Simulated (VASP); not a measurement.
The system is I2, in a box.

```
CELL_PARAMETERS angstrom
12.97971 0.00000 0.00000
0.00000 13.47971 0.00000
0.00000 0.00000 13.97971
ATOMIC_POSITIONS crystal
I 0.60124 0.54041 0.50996
I 0.40802 0.47206 0.49004
```

Base run:

```yaml
Program: VASP 6.6.1
Functional: RPBE
Potentials_or_basis: VASP PAW PBE potentials, release 64 (I)
Cutoff: 400 eV
k_mesh: 1 × 1 × 1
Occupations: gaussian, width 0.005 eV
Spin: no spin polarisation
```

Its results: gap between the frontier levels 1.85 eV; largest force 0.106 eV/Å.

Question: The run is repeated on the same cell with these changes: functional from RPBE to PBEsol. What comes out?

Answer: Gap between the frontier levels 1.79 eV; largest force 0.301 eV/Å.

Caveats: the PAW data sets were made with another functional, which shifts forces and pressure a little; spin-orbit coupling is left out, which moves the levels of the heavy elements.

Wall-clock times with 2 atoms in the input: RPBE single point, 2.1 min on one MPI rank of Intel Xeon 8481C; PBEsol single point, 2.4 min on one MPI rank of Intel Xeon (Emerald Rapids). This isn't a like-for-like benchmark. The hosts were shared, so the times are rough.
